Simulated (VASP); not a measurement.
# Re (Im-3m) in VASP: relaxation of cell and atoms with LDA

Aim: the relaxation of cell and atoms of Re with LDA.

All numbers are computed with VASP 6.6.1; they aren't measurements. Logs are shortened: lines on timing, memory, paths and dates and some standing lists are left out, and cuts for length are marked.

**1. The cell of the first run**

The structure is cubic, space group Im-3m (No. 229). Conventional cell: a = 3.069 Å, b = 3.069 Å, c = 3.069 Å, α = 90.00°, β = 90.00°, γ = 90.00°. Within 3.5 Å of Re (site symmetry m-3m) lie 14 Re at 2.66 to 3.07 Å.

This isn't the form of Re at room conditions, which is hcp.

**2. Relaxation of cell and atoms, LDA**

File INCAR:

```
  ALGO = Normal
  EDIFF = 1E-7
  EDIFFG = -0.001
  ENCUT = 600
  GGA_COMPAT = False
  IBRION = 2
  ISIF = 3
  ISMEAR = -1
  LASPH = True
  LCHARG = False
  LREAL = False
  LWAVE = False
  NELM = 120
  NELMIN = 4
  NSW = 80
  PREC = Accurate
  SIGMA = 0.15
```

File KPOINTS:

```
k-points
0
Gamma
  16 16 16
```

File POSCAR:

```
Re
1.0
   -1.5343782011      1.5343782011      1.5343782011
    1.5343782011     -1.5343782011      1.5343782011
    1.5343782011      1.5343782011     -1.5343782011
Re
1
Direct
    0.0000000000      0.0000000000      0.0000000000
```

Potentials or basis: VASP PAW LDA potentials, release 64 (Re).

Started as:

```
$ cat potpaw_LDA.64/Re/POTCAR > POTCAR
$ mpirun -np 1 vasp_std > vasp.out
```

OUTCAR:

```text
EDIFF = 1E-7
   EDIFFG = -0.001
   ENCUT = 600
   IBRION = 2
   ISIF = 3
   ISMEAR = -1
   LASPH = True
   LREAL = False
   NELM = 120
   NELMIN = 4
   NSW = 80
   PREC = Accurate

 ion  position               nearest neighbor table
   1  0.000  0.000  0.000-

  LATTYP: Found a body centered cubic cell.
 ALAT       =     3.0687564022

  Lattice vectors:

 A1 = (  -1.5343782011,   1.5343782011,   1.5343782011)
 A2 = (   1.5343782011,  -1.5343782011,   1.5343782011)
 A3 = (   1.5343782011,   1.5343782011,  -1.5343782011)

Analysis of symmetry for initial positions (statically):
=====================================================================
 Subroutine PRICEL returns:
 Original cell was already a primitive cell.

 Routine SETGRP: Setting up the symmetry group for a
 body centered cubic supercell.

 Subroutine GETGRP returns: Found 48 space group operations
 (whereof 48 operations were pure point group operations)
 out of a pool of 48 trial point group operations.

The static configuration has the point symmetry O_h .

Analysis of symmetry for dynamics (positions and initial velocities):
=====================================================================
 Subroutine PRICEL returns:
 Original cell was already a primitive cell.

 Routine SETGRP: Setting up the symmetry group for a
 body centered cubic supercell.

 Subroutine GETGRP returns: Found 48 space group operations
 (whereof 48 operations were pure point group operations)
 out of a pool of 48 trial point group operations.

The dynamic configuration has the point symmetry O_h .

 Subroutine INISYM returns: Found 48 space group operations
 (whereof 48 operations are pure point group operations),
 and found     1 'primitive' translations

----------------------------------------------------------------------------------------

                                     Primitive cell

  volume of cell :      14.4496

  direct lattice vectors                    reciprocal lattice vectors
    -1.534378201  1.534378201  1.534378201     0.000000000  0.325864901  0.325864901
     1.534378201 -1.534378201  1.534378201     0.325864901  0.000000000  0.325864901
     1.534378201  1.534378201 -1.534378201     0.325864901  0.325864901  0.000000000

  length of vectors
     2.657621002  2.657621002  2.657621002     0.460842562  0.460842562  0.460842562

  position of ions in fractional coordinates (direct lattice)
     0.000000000  0.000000000  0.000000000

  ion indices of the primitive-cell ions
   primitive index   ion index
                 1           1

----------------------------------------------------------------------------------------

 KPOINTS: k-points

Automatic generation of k-mesh.
 Grid dimensions read from file:
 generate k-points for:   16   16   16

 Generating k-lattice:

  Cartesian coordinates                     Fractional coordinates (reciprocal lattice)
     0.000000000  0.020366556  0.020366556     0.062500000  0.000000000  0.000000000
     0.020366556  0.000000000  0.020366556     0.000000000  0.062500000  0.000000000
     0.020366556  0.020366556  0.000000000     0.000000000  0.000000000  0.062500000

  Length of vectors
     0.028802660  0.028802660  0.028802660

  Shift w.r.t. Gamma in fractional coordinates (k-lattice)
     0.000000000  0.000000000  0.000000000

 Subroutine IBZKPT returns following result:
 ===========================================

 Found    145 irreducible k-points:

 Following reciprocal coordinates:
            Coordinates               Weight
  0.000000  0.000000  0.000000      1.000000
  0.062500  0.000000  0.000000     12.000000
  0.125000  0.000000  0.000000     12.000000
  0.187500  0.000000  0.000000     12.000000
  0.250000  0.000000  0.000000     12.000000
  0.312500  0.000000  0.000000     12.000000
[... 16 lines left out ...]
  0.187500  0.187500  0.000000     24.000000
  0.250000  0.187500 -0.000000     48.000000
 [... further k-points ...]
   k-points           NKPTS =    145   k-points in BZ     NKDIM =    145   number of bands    NBANDS=      7
   number of dos      NEDOS =    301   number of ions     NIONS =      1
   total plane-waves  NPLWV =  13824
   dimension x,y,z NGX =    24 NGY =   24 NGZ =   24
   dimension x,y,z NGXF=    48 NGYF=   48 NGZF=   48
   ions per type =               1
   NGX,Y,Z   is equivalent  to a cutoff of  15.01, 15.01, 15.01 a.u.
   NGXF,Y,Z  is equivalent  to a cutoff of  30.03, 30.03, 30.03 a.u.
 SYSTEM =  unknown system
   PREC   = accura    normal or accurate (medium, high low for compatibility)
   ISTART =      0    job   : 0-new  1-cont  2-samecut
   ICHARG =      2    charge: 1-file 2-atom 10-const
   ISPIN  =      1    spin polarized calculation?
   LNONCOLLINEAR =      F non collinear calculations
   LSORBIT =      F    spin-orbit coupling
   LASPH  =      T    aspherical Exc in radial PAW
   ENCUT  =  600.0 eV  44.10 Ry    6.64 a.u.   5.31  5.31  5.31*2*pi/ulx,y,z
   NELM   =    120;   NELMIN=  4; NELMDL= -5     # of ELM steps
   EDIFF  = 0.1E-06   stopping-criterion for ELM
   LREAL  =      F    real-space projection
   EDIFFG = -.1E-02   stopping-criterion for IOM
   NSW    =     80    number of steps for IOM
   IBRION =      2    ionic relax: 0-MD 1-quasi-New 2-CG
   NFREE  =      1    steps in history (QN), initial steepest desc. (CG)
   ISIF   =      3    stress and relaxation
   ISYM   =      2    0-nonsym 1-usesym 2-fastsym
   POTIM  = 0.5000    time-step for ionic-motion
   TEBEG  =    0.0;   TEEND  =   0.0 temperature during run
   PSTRESS=    0.0 pullay stress
   NELECT =       7.0000    total number of electrons
   NUPDOWN=      -1.0000    fix difference up-down
   EMIN   =  10.00;   EMAX   =-10.00  energy-range for DOS
   EFERMI =   0.00;   METHOD = LEGACY
   ISMEAR =    -1;   SIGMA  =   0.15  broadening in eV -4-tet -1-fermi 0-gaus
   EFERMI_NEDOS =   21; number of points for ismear=-14 and -15
   IALGO  =     38    algorithm
   IMIX   =      4    mixing-type and parameters
     AMIX     =   0.40;   BMIX     =  1.00
     AMIX_MAG =   1.60;   BMIX_MAG =  1.00
  volume/ion in A,a.u.               =      14.45        97.51
  Fermi-wavevector in a.u.,A,eV,Ry     =   1.285746  2.429707 22.492364  1.653142
  Thomas-Fermi vector in A             =   2.417862
   LORBIT       =      0    0 simple, 1 ext, 2 COOP (PROOUT), +10 PAW based schemes
   GGA     = CA    functional components
   LHFCALC =     F    Hartree Fock is set to
   AEXX    =    0.0000 exact exchange contribution
   IVDW    =     0    specifies the selected vdW correction
   LEPSILON=     F    determine dielectric tensor
   LRPA    =     F    only Hartree local field effects (RPA)
 conjugate gradient relaxation of ions
 non-spin polarized calculation
  energy-cutoff  :      600.00
  volume of cell :       14.45
 maximum number of plane-waves:       496
 NGX is ok and might be reduce to    24

--------------------------------------- Ionic step        1  -------------------------------------------

 number of electron       7.0000001 magnetization

 Free energy of the ion-electron system (eV)
  ---------------------------------------------------
  ext. energy  EPLUGINS =         0.00000000
  ---------------------------------------------------
  free energy    TOTEN  =       -13.46291382 eV

  energy without entropy =      -13.38875223  energy(sigma->0) =      -13.42583302

------------------------ aborting loop because EDIFF is reached ----------------------------------------

  FORCE on cell =-STRESS in cart. coord.  units (eV):
  Direction    XX          YY          ZZ          XY          YZ          ZX
  --------------------------------------------------------------------------------------
  -------------------------------------------------------------------------------------
  Total        0.2298185      0.2298185      0.2298185     -0.0000000     -0.0000000      0.0000000
  in kB       25.4822780     25.4822780     25.4822780     -0.0000000     -0.0000000      0.0000000
  external PRESSURE =      25.4822780 kB  Pullay stress =       0.0000000 kB
[... 86 lines left out ...]
  FREE ENERGIE OF THE ION-ELECTRON SYSTEM (eV)
  ---------------------------------------------------
  free  energy   TOTEN  =       -13.4636382030 eV

  energy  without entropy=      -13.3888441288  energy(sigma->0) =      -13.42624117

[... ionic steps 4 to 11 ...]

--------------------------------------- Ionic step       12  -------------------------------------------

 number of electron       7.0000001 magnetization

------------------------ aborting loop because EDIFF is reached ----------------------------------------

  FORCE on cell =-STRESS in cart. coord.  units (eV):
  Direction    XX          YY          ZZ          XY          YZ          ZX
  --------------------------------------------------------------------------------------
  -------------------------------------------------------------------------------------
  Total        0.0017244      0.0017244      0.0017244      0.0000000      0.0000000     -0.0000000
  in kB        0.1900113      0.1900113      0.1900113      0.0000000      0.0000000     -0.0000000
  external PRESSURE =       0.1900113 kB  Pullay stress =       0.0000000 kB
[... 55 lines left out ...]
  energy  without entropy=      -13.3888542465  energy(sigma->0) =      -13.42624625

--------------------------------------- Ionic step       14  -------------------------------------------

 number of electron       7.0000001 magnetization

 Free energy of the ion-electron system (eV)
  ---------------------------------------------------
  ext. energy  EPLUGINS =         0.00000000
  ---------------------------------------------------
  free energy    TOTEN  =       -13.46363828 eV

  energy without entropy =      -13.38885282  energy(sigma->0) =      -13.42624555

 E-fermi :   8.8907     XC(G=0): -13.9092

 val. band max:        8.8811927587   @ k =  -0.3750   0.5000   0.0625
 cond. band min:       8.9149705181   @ k =   0.1250   0.0625  -0.0000
 fundamental gap:      0.0337777594
 Fermi energy:         8.8907447099

 k-point     1 :       0.0000    0.0000    0.0000
  band No.  band energies     occupation
      1      -1.8686      2.00000
      2       6.1613      2.00000
      3       6.1613      2.00000
      4       6.1613      2.00000
      5       9.6693      0.01108
      6       9.6693      0.01108
      7      24.5615      0.00000
[... 221 lines left out ...]
 k-point    24 :       0.2500    0.1875   -0.0000
  band No.  band energies     occupation
      1       2.3777      2.00000
      2       4.3979      2.00000
      3       5.3647      2.00000
      4       9.0264      0.57632
      5      10.4952      0.00005
      6      13.0122      0.00000
      7      21.3352      0.00000

 [... further k-points ...]

------------------------ aborting loop because EDIFF is reached ----------------------------------------

  FORCE on cell =-STRESS in cart. coord.  units (eV):
  Direction    XX          YY          ZZ          XY          YZ          ZX
  --------------------------------------------------------------------------------------
  -------------------------------------------------------------------------------------
  Total        0.0008951      0.0008951      0.0008951      0.0000000     -0.0000000      0.0000000
  in kB        0.0986237      0.0986237      0.0986237      0.0000000     -0.0000000      0.0000000
  external PRESSURE =       0.0986237 kB  Pullay stress =       0.0000000 kB
[... 16 lines left out ...]
  FREE ENERGIE OF THE ION-ELECTRON SYSTEM (eV)
  ---------------------------------------------------
  free  energy   TOTEN  =       -13.4636382781 eV

  energy  without entropy=      -13.3888528168  energy(sigma->0) =      -13.42624555

 reached required accuracy - stopping structural energy minimisation
```

It took 1.9 min on 1 thread of Intel Xeon 8481C, shared host; peak memory 0.15 GiB.

Results:

* Free energy: -13.4636 eV
* Relaxed volume: 14.54 Å³/atom
* Relaxed cell: a = 2.663 Å, b = 2.663 Å, c = 2.663 Å, α = 109.47°, β = 109.47°, γ = 109.47°
* Space group after relaxing (to 0.1 Å): Im-3m (No. 229)
* Energy gained by relaxing: 0.7 meV/atom
* Ionic steps: 14
* Pressure after relaxing: 0.0 GPa
* Band gap on the k mesh: zero (an odd number of electrons rules out a gap without spin polarisation)

Step by step:
```
step  energy change (eV)  largest force (eV/Å)  pressure (GPa)  volume (Å³)
   1              0.0000                0.0000            2.55        14.45
   2              0.0120                0.0000          -10.04        14.94
   3             -0.0007                0.0000           -0.03        14.54
   4             -0.0007                0.0000            0.02        14.54
   5             -0.0007                0.0000            0.03        14.54
   6             -0.0007                0.0000            0.02        14.54
   7             -0.0007                0.0000            0.02        14.54
   8             -0.0007                0.0000            0.02        14.54
   9             -0.0007                0.0000            0.02        14.54
  10             -0.0007                0.0000            0.02        14.54
  11             -0.0007                0.0000            0.02        14.54
  12             -0.0007                0.0000            0.02        14.54
  13             -0.0007                0.0000            0.02        14.54
  14             -0.0007                0.0000            0.01        14.54
```

Final structure:
```
Re
1.0
    -1.53759    1.53759    1.53759
     1.53759   -1.53759    1.53759
     1.53759    1.53759   -1.53759
Re
1
Direct
  0.00000 0.00000 0.00000
```

Caveat: spin-orbit coupling is left out, which moves the levels of the heavy elements.

The gap in the log of VASP goes by the Fermi energy; the results here count the filled bands.